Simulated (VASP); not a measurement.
Set up this calculation in VASP 6.6.1, as the native input.

| Item | Value |
| --- | --- |
| Task | single point |
| Functional | PBE |
| Potentials or basis | VASP PAW PBE potentials, release 64 (Pt) |
| Cutoff | 520 eV |
| k mesh | 19 × 19 × 4 |
| Occupations | gaussian, width 0.15 eV |
| Spin | no spin polarisation |
| Dipole correction | no |
| Further INCAR settings | ALGO = Fast; EDIFF = 1e-07; NBANDS = 39 |

The structure of Pt lies in POSCAR:

```
Pt
1.0
    1.9579000000     -1.9579000000      0.0000000000
    1.9579000000      0.0000000000     -1.9579000000
    8.6976254038      8.6976254038      8.6976254038
Pt
6
Direct
    0.6666666667      0.6666666667      0.0750207989
    0.0000000000      0.0000000000      0.8253788599
    0.3333333333      0.3333333333      0.2250924111
    0.6666666667      0.6666666667      0.5252356355
    0.0000000000      0.0000000000      0.3751640233
    0.3333333333      0.3333333333      0.6753072477
```

This cell differs from its parent crystal: the distance across one plane changed.

The input as run:

INCAR

```
SYSTEM = Pt
  PREC = Accurate
  ENCUT = 520
  EDIFF = 1E-7
  ISMEAR = 0
  SIGMA = 0.15
  LREAL = .FALSE.
  LASPH = .TRUE.
  NELM = 100
  ALGO = Fast
  ISIF = 2
  LWAVE = .FALSE.
  LCHARG = .FALSE.
  GGA = PE
  NBANDS = 39
```

KPOINTS

```
Automatic mesh
0
G
  19 19 4
  0 0 0
```

Potentials or basis: VASP PAW PBE potentials, release 64 (Pt).

Command:

```sh
$ cat potpaw_PBE.64/Pt/POTCAR > POTCAR
$ mpirun -np 1 vasp_std > vasp.out
```

Results of the run:

```yaml
Pressure: 3.9 GPa
Largest_force: 0.875 eV/Å
Band_gap_on_the_k_mesh: zero (bands 30 and 31 overlap by 1.58 eV)
```

Caveat: the cell differs from its parent crystal (the distance across one plane changed); the cell stands under pressure; spin-orbit coupling is left out, which moves the levels of the heavy elements.

Run time: 5.5 min on 1 thread of Intel(R) Xeon(R) 6975P-C (Granite Rapids), on a shared host, peak memory 0.53 GiB.
